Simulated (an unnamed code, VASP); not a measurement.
Two plane-wave programs on SnO

```xyz
4
Lattice="3.8684 0.0000 0.0000 0.0000 3.8684 0.0000 0.0000 0.0000 4.6990" Properties=species:S:1:pos:R:3 pbc="T T T"
Sn    0.0000    1.9342    1.1200
Sn    1.9342    0.0000    3.5791
O     1.9342    1.9342    0.0000
O     0.0000    0.0000    0.0000
```

Change from the starting cell: epitaxial_xy strain +2.0%.

Alike in both runs: task single point; functional r2SCAN; k mesh 6 × 6 × 6; no spin polarisation.

```csv
,VASP,unnamed code
version,VASP 6.6.1,unnamed code
potentials or method,"VASP PAW PBE potentials, release 64 (Sn_d, O)","plane waves, PAW"
plane-wave cutoff (eV),520,500
occupations,"gaussian, width 0.01 eV",fixed
valence electrons in the cell,40,40
```

|  | VASP | unnamed code | unnamed code less VASP |
| --- | --- | --- | --- |
| gap on the k mesh at the Fermi level (eV) | 0.42 | 0.41 | -0.012 |
| pressure (GPa) | -0.7 | -1.2 | -0.56 |
| traceless stress, the component that is largest in VASP (GPa) | 2.30 | 2.38 | +0.084 |
| rms of the force components (eV/Å) | 0.050 | 0.006 | -0.0437 |

VASP's potentials were made for PBE, not for r2SCAN. Atom by atom the forces differ by 0.055 eV/Å (rms over components).

Cost of the runs:

- unnamed code: 4.8 s of wall time on 2 threads of an AMD EPYC 7R13 (Zen 3), started by `dft run input.yaml --threads 2 --pin off --max-ram 29491MiB --backend cpu --events-out ev --progress --plain --runs-dir out`.

Each run was timed once on a shared host, so it is rough. A run may also have computed things that aren't shown. The unnamed code was a development build.
